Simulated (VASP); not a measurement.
Wanted: the native input for a VASP 6.6.1 run.

- Task: single point
- Functional: PBEsol
- Potentials or basis: VASP PAW PBE potentials, release 64 (Cu, O)
- Cutoff: 520 eV
- k mesh: 8 × 8 × 8
- Occupations: gaussian, width 0.05 eV
- Spin: no spin polarisation
- Dipole correction: no
- Further INCAR settings: ALGO = Normal; EDIFF = 1e-06; NBANDS = 37

The structure of Cu2O lies in POSCAR:

```
Cu2O
1.0
    3.8845645770      0.0000000000      0.0000000000
    0.0000000000      3.8845645770      0.0000000000
    0.0000000000      0.0000000000      4.2223528011
Cu O
4 2
Direct
    0.2500000000      0.2500000000      0.2500000000
    0.2500000000      0.7500000000      0.7500000000
    0.7500000000      0.7500000000      0.2500000000
    0.7500000000      0.2500000000      0.7500000000
    0.0000000000      0.0000000000      0.0000000000
    0.5000000000      0.5000000000      0.5000000000
```

This cell differs from its parent crystal: strain -0.080 along x and y, +0.000 along z.

The input as run:

INCAR

```
SYSTEM = Cu2O
PREC = Accurate ; ENCUT = 520
EDIFF = 1E-6 ; ISMEAR = 0
SIGMA = 0.05 ; LREAL = .FALSE.
LASPH = .TRUE. ; NELM = 60
ALGO = Normal ; ISIF = 2
LWAVE = .FALSE. ; LCHARG = .TRUE.
GGA = PS ; LELF = .TRUE.
LVHAR = .TRUE. ; NBANDS = 37
```

KPOINTS

```
Automatic mesh
0
G
  8 8 8
  0 0 0
```

Potentials or basis: VASP PAW PBE potentials, release 64 (Cu, O).

Launch:

```console
$ cat potpaw_PBE.64/Cu/POTCAR potpaw_PBE.64/O/POTCAR > POTCAR
$ mpirun -np 1 vasp_std > vasp.out
```

It gave:

* Pressure: 33.3 GPa
* Band gap on the k mesh: zero (filled and empty bands touch)

Caveat: the cell differs from its parent crystal (strain -0.080 along x and y, +0.000 along z); the cell stands under pressure; the PAW data sets were made with another functional, which shifts forces and pressure a little.

Wall time 71 s on 1 thread of Intel(R) Xeon(R) 6975P-C (Granite Rapids) (shared host), peak memory 0.26 GiB.
